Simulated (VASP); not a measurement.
# MnO (P6_3/mmc) in VASP: relaxation of shape and atoms at fixed volume with PBE

Aim: the relaxation of shape and atoms at fixed volume of MnO with PBE.

Everything below comes from runs of VASP 6.6.1. Logs are shortened: lines on timing, memory, paths and dates and some standing lists are left out, and cuts for length are marked.

**1. The cell of the first run**

The structure is hexagonal, space group P6_3/mmc (No. 194). The conventional cell has a = 3.057 Å, b = 3.057 Å, c = 5.264 Å, α = 90.00°, β = 90.00°, γ = 120.00°. Within 2.9 Å of Mn (site symmetry -3m) lie 6 O at 2.20 Å and 2 Mn at 2.63 Å. Within 2.9 Å of O (site symmetry -6m2) lie 6 Mn at 2.20 Å.

**2. Relaxation of shape and atoms at fixed volume, PBE, collinear spin, antiferromagnetic start (10.65 Å³/atom)**

File INCAR:

```
SYSTEM = MnO
  PREC = Accurate
  ENCUT = 600
  EDIFF = 1E-7
  ISMEAR = 0
  SIGMA = 0.05
  LREAL = .False.
  LASPH = .True.
  NELM = 150
  ALGO = Normal
  ISIF = 4
  LWAVE = .False.
  LCHARG = .False.
  ISPIN = 2
  MAGMOM = 4.35 -4.35 0 0
  LORBIT = 11
  LMAXMIX = 4
  GGA = PE
  IBRION = 2
  NSW = 60
  EDIFFG = -0.01
  KPAR = 4
```

File KPOINTS:

```
regular mesh
0
Gamma
  12 12 8
  0 0 0
```

File POSCAR:

```
MnO
1.0
    3.0573051635      0.0000000000      0.0000000000
   -1.5286525817      2.6477039387      0.0000000000
    0.0000000000      0.0000000000      5.2639874498
Mn O
2 2
Direct
    0.0000000000      0.0000000000      0.0000000000
    0.0000000000      0.0000000000      0.5000000000
    0.3333333333      0.6666666667      0.2499993605
    0.6666666667      0.3333333333      0.7500006395
```

Potentials or basis: VASP PAW PBE potentials, release 64 (Mn_pv, O).

The run is started by

```sh
cat potpaw_PBE.64/Mn_pv/POTCAR potpaw_PBE.64/O/POTCAR > POTCAR
mpirun -np 4 vasp_std > vasp.out
```

OUTCAR:

```text
SYSTEM = MnO
   PREC = Accurate
   ENCUT = 600
   EDIFF = 1E-7
   ISMEAR = 0
   LREAL = .False.
   LASPH = .True.
   NELM = 150
   ISIF = 4
   ISPIN = 2
   LORBIT = 11
   GGA = PE
   IBRION = 2
   NSW = 60
   EDIFFG = -0.01

 ion  position               nearest neighbor table
   1  0.000  0.000  0.000-   3 2.20   4 2.20   3 2.20   4 2.20   4 2.20   3 2.20   2 2.63   2 2.63

   2  0.000  0.000  0.500-   3 2.20   4 2.20   3 2.20   4 2.20   4 2.20   3 2.20   1 2.63   1 2.63

   3  0.333  0.667  0.250-   1 2.20   1 2.20   1 2.20   2 2.20   2 2.20   2 2.20
   4  0.667  0.333  0.750-   1 2.20   1 2.20   1 2.20   2 2.20   2 2.20   2 2.20

  LATTYP: Found a hexagonal cell.
 ALAT       =     3.0573051635
 C/A-ratio  =     1.7217736432

  Lattice vectors:

 A1 = (   3.0573051635,   0.0000000000,   0.0000000000)
 A2 = (  -1.5286525817,   2.6477039387,   0.0000000000)
 A3 = (   0.0000000000,   0.0000000000,   5.2639874498)

Analysis of symmetry for initial positions (statically):
=====================================================================
 Subroutine PRICEL returns:
 Original cell was already a primitive cell.

 Routine SETGRP: Setting up the symmetry group for a
 hexagonal supercell.

 Subroutine GETGRP returns: Found 24 space group operations
 (whereof 12 operations were pure point group operations)
 out of a pool of 24 trial point group operations.

The static configuration has the point symmetry D_3d.
 The point group associated with its full space group is D_6h.

Analysis of symmetry for dynamics (positions and initial velocities):
=====================================================================
 Subroutine PRICEL returns:
 Original cell was already a primitive cell.

 Routine SETGRP: Setting up the symmetry group for a
 hexagonal supercell.

 Subroutine GETGRP returns: Found 24 space group operations
 (whereof 12 operations were pure point group operations)
 out of a pool of 24 trial point group operations.

The dynamic configuration has the point symmetry D_3d.
 The point group associated with its full space group is D_6h.

Analysis of structural, dynamic, and magnetic symmetry:
=====================================================================
 Subroutine PRICEL returns:
 Original cell was already a primitive cell.

 Routine SETGRP: Setting up the symmetry group for a
 hexagonal supercell.

 Subroutine GETGRP returns: Found 24 space group operations
 (whereof 12 operations were pure point group operations)
 out of a pool of 24 trial point group operations.

The overall configuration has the point symmetry D_3d.
 The point group associated with its full space group is D_6h.

 Subroutine INISYM returns: Found 24 space group operations
 (whereof 12 operations are pure point group operations),
 and found     1 'primitive' translations

----------------------------------------------------------------------------------------

                                     Primitive cell

  volume of cell :      42.6111

  direct lattice vectors                    reciprocal lattice vectors
     3.057305164  0.000000000  0.000000000     0.327085438  0.188842866  0.000000000
    -1.528652582  2.647703939  0.000000000     0.000000000  0.377685732  0.000000000
     0.000000000  0.000000000  5.263987450     0.000000000  0.000000000  0.189970058

  length of vectors
     3.057305164  3.057305163  5.263987450     0.377685732  0.377685732  0.189970058

  position of ions in fractional coordinates (direct lattice)
     0.000000000  0.000000000  0.000000000
     0.000000000  0.000000000  0.500000000
     0.333333333  0.666666667  0.249999360
     0.666666667  0.333333333  0.750000640

  ion indices of the primitive-cell ions
   primitive index   ion index
                 1           1
                 2           2
                 3           3
                 4           4

----------------------------------------------------------------------------------------

 KPOINTS: regular mesh

Automatic generation of k-mesh.
 Grid dimensions read from file:
 generate k-points for:   12   12    8

 Generating k-lattice:

  Cartesian coordinates                     Fractional coordinates (reciprocal lattice)
     0.027257120  0.015736905  0.000000000     0.083333333 -0.000000000  0.000000000
     0.000000000  0.031473811  0.000000000     0.000000000  0.083333333  0.000000000
     0.000000000  0.000000000  0.023746257     0.000000000  0.000000000  0.125000000

  Length of vectors
     0.031473811  0.031473811  0.023746257

  Shift w.r.t. Gamma in fractional coordinates (k-lattice)
     0.000000000  0.000000000  0.000000000

 Subroutine IBZKPT returns following result:
 ===========================================

 Found     95 irreducible k-points:

 Following reciprocal coordinates:
            Coordinates               Weight
  0.000000  0.000000  0.000000      1.000000
  0.083333  0.000000  0.000000      6.000000
  0.166667  0.000000  0.000000      6.000000
  0.250000  0.000000  0.000000      6.000000
  0.333333  0.000000  0.000000      6.000000
  0.416667  0.000000  0.000000      6.000000
[... 16 lines left out ...]
  0.250000  0.000000  0.125000     12.000000
  0.333333  0.000000  0.125000     12.000000
 [... further k-points ...]
   k-points           NKPTS =     95   k-points in BZ     NKDIM =     95   number of bands    NBANDS=     23
   number of dos      NEDOS =    301   number of ions     NIONS =      4
   total plane-waves  NPLWV =  24192
   dimension x,y,z NGX =    24 NGY =   24 NGZ =   42
   dimension x,y,z NGXF=    48 NGYF=   48 NGZF=   84
   ions per type =               2   2
   NGX,Y,Z   is equivalent  to a cutoff of  13.05, 13.05, 13.26 a.u.
   NGXF,Y,Z  is equivalent  to a cutoff of  26.10, 26.10, 26.53 a.u.
 SYSTEM =  MnO
   PREC   = accura    normal or accurate (medium, high low for compatibility)
   ISTART =      0    job   : 0-new  1-cont  2-samecut
   ICHARG =      2    charge: 1-file 2-atom 10-const
   ISPIN  =      2    spin polarized calculation?
   LNONCOLLINEAR =      F non collinear calculations
   LSORBIT =      F    spin-orbit coupling
   LASPH  =      T    aspherical Exc in radial PAW
   ENCUT  =  600.0 eV  44.10 Ry    6.64 a.u.   6.11  6.11 10.51*2*pi/ulx,y,z
   NELM   =    150;   NELMIN=  2; NELMDL= -5     # of ELM steps
   EDIFF  = 0.1E-06   stopping-criterion for ELM
   LREAL  =      F    real-space projection
   EDIFFG = -.1E-01   stopping-criterion for IOM
   NSW    =     60    number of steps for IOM
   IBRION =      2    ionic relax: 0-MD 1-quasi-New 2-CG
   NFREE  =      1    steps in history (QN), initial steepest desc. (CG)
   ISIF   =      4    stress and relaxation
   ISYM   =      2    0-nonsym 1-usesym 2-fastsym
   POTIM  = 0.5000    time-step for ionic-motion
   TEBEG  =    0.0;   TEEND  =   0.0 temperature during run
   PSTRESS=    0.0 pullay stress
   NELECT =      38.0000    total number of electrons
   NUPDOWN=      -1.0000    fix difference up-down
   EMIN   =  10.00;   EMAX   =-10.00  energy-range for DOS
   EFERMI =   0.00;   METHOD = LEGACY
   ISMEAR =     0;   SIGMA  =   0.05  broadening in eV -4-tet -1-fermi 0-gaus
   EFERMI_NEDOS =   21; number of points for ismear=-14 and -15
   IALGO  =     38    algorithm
   IMIX   =      4    mixing-type and parameters
     AMIX     =   0.40;   BMIX     =  1.00
     AMIX_MAG =   1.60;   BMIX_MAG =  1.00
  volume/ion in A,a.u.               =      10.65        71.89
  Fermi-wavevector in a.u.,A,eV,Ry     =   1.575778  2.977788 33.784301  2.483076
  Thomas-Fermi vector in A             =   2.676710
   LORBIT       =     11    0 simple, 1 ext, 2 COOP (PROOUT), +10 PAW based schemes
   GGA     = PE    functional components
   LHFCALC =     F    Hartree Fock is set to
   AEXX    =    0.0000 exact exchange contribution
   IVDW    =     0    specifies the selected vdW correction
   LEPSILON=     F    determine dielectric tensor
   LRPA    =     F    only Hartree local field effects (RPA)
 conjugate gradient relaxation of ions
 spin polarized calculation
 Gauss-broadening in eV      SIGMA  =   0.05
  energy-cutoff  :      600.00
  volume of cell :       42.61
 maximum number of plane-waves:      1442
   NGX = 13   NGY = 13   NGZ = 21

--------------------------------------- Ionic step        1  -------------------------------------------

 number of electron      38.0000000 magnetization       0.0000000

 number of electron      38.0000043 magnetization      -0.0000000

 Free energy of the ion-electron system (eV)
  ---------------------------------------------------
  ext. energy  EPLUGINS =         0.00000000
  ---------------------------------------------------
  free energy    TOTEN  =       -32.87662361 eV

  energy without entropy =      -32.87662361  energy(sigma->0) =      -32.87662361

------------------------ aborting loop because EDIFF is reached ----------------------------------------

  FORCE on cell =-STRESS in cart. coord.  units (eV):
  Direction    XX          YY          ZZ          XY          YZ          ZX
  --------------------------------------------------------------------------------------
  -------------------------------------------------------------------------------------
  Total        0.7206938      0.7206938      0.8765208      0.0000000      0.0000000      0.0000000
  in kB       27.0980684     27.0980684     32.9571594      0.0000000      0.0000000      0.0000000
  external PRESSURE =      29.0510987 kB  Pullay stress =       0.0000000 kB
[... 61 lines left out ...]
  energy  without entropy=      -32.8767607928  energy(sigma->0) =      -32.87676079

--------------------------------------- Ionic step        3  -------------------------------------------

 number of electron      38.0000043 magnetization      -0.0000000

 Free energy of the ion-electron system (eV)
  ---------------------------------------------------
  ext. energy  EPLUGINS =         0.00000000
  ---------------------------------------------------
  free energy    TOTEN  =       -32.87678316 eV

  energy without entropy =      -32.87678316  energy(sigma->0) =      -32.87678316

 E-fermi :   7.4746     XC(G=0): -12.0081

 val. band max:        7.1680802808   @ k =   0.5000   0.0000   0.5000
 cond. band min:       7.9258676268   @ k =   0.5000   0.0000   0.5000
 fundamental gap:      0.7577873460
 Fermi energy:         7.4745935394

 spin component 1

 k-point     1 :       0.0000    0.0000    0.0000
  band No.  band energies     occupation
      1     -42.5875      1.00000
      2     -42.4934      1.00000
      3     -42.4934      1.00000
      4     -38.0979      1.00000
      5     -37.9301      1.00000
      6     -37.9301      1.00000
[... 613 lines left out ...]
     22       9.8342      0.00000
     23      10.0514      0.00000

 [... further k-points ...]

 spin component 2

 k-point     1 :       0.0000    0.0000    0.0000
  band No.  band energies     occupation
      1     -42.5872      1.00000
      2     -42.4931      1.00000
      3     -42.4931      1.00000
      4     -38.0982      1.00000
      5     -37.9305      1.00000
      6     -37.9305      1.00000
[... 646 lines left out ...]
  FREE ENERGIE OF THE ION-ELECTRON SYSTEM (eV)
  ---------------------------------------------------
  free  energy   TOTEN  =       -32.8767831606 eV

  energy  without entropy=      -32.8767831606  energy(sigma->0) =      -32.87678316

 reached required accuracy - stopping structural energy minimisation

 total charge

# of ion       s       p       d       tot
------------------------------------------
    1        0.213   6.196   5.021  11.430
    2        0.213   6.196   5.021  11.430
    3        1.559   3.418   0.000   4.976
    4        1.559   3.418   0.000   4.976
--------------------------------------------------
tot          3.543  19.227  10.043  32.813

 magnetization (x)

# of ion       s       p       d       tot
------------------------------------------
    1        0.014   0.012   4.170   4.196
    2       -0.014  -0.012  -4.170  -4.196
    3        0.000   0.000   0.000   0.000
    4        0.000   0.000   0.000   0.000
--------------------------------------------------
tot          0.000   0.000   0.000   0.000
```

It took 2.2 min on 4 MPI ranks of Oxide Virtual Turin-like, shared host; peak memory 0.28 GiB.

What came out:

| Quantity | Value |
| --- | --- |
| Free energy | -32.8768 eV |
| Energy gained by relaxing | 0.0 meV/atom |
| Ionic steps | 3 |
| Pressure after relaxing | 2.9 GPa |
| Band gap on the k mesh | 0.76 eV |
| Net moment | 0.00 μB per cell |
| Site moments | Mn +4.20, -4.20; O +0.00 μB |
| Valence electrons inside the program's atomic spheres | Mn 11.43; O 4.98 |

Step by step:
```
step  energy change (eV)  largest force (eV/Å)  pressure (GPa)  volume (Å³)
   1              0.0000                0.0000            2.91        42.61
   2             -0.0001                0.0000            2.89        42.61
   3             -0.0002                0.0000            2.85        42.61
```

Final structure:
```xyz
4
Lattice="3.0535 0.0000 0.0000 -1.5268 2.6445 0.0000 0.0000 0.0000 5.2769" Properties=species:S:1:pos:R:3 pbc="T T T"
Mn   -1.5268    2.6445    0.0000
Mn   -1.5268    2.6445    2.6385
O     0.0000    1.7630    1.3192
O     1.5268    0.8815    3.9577
```
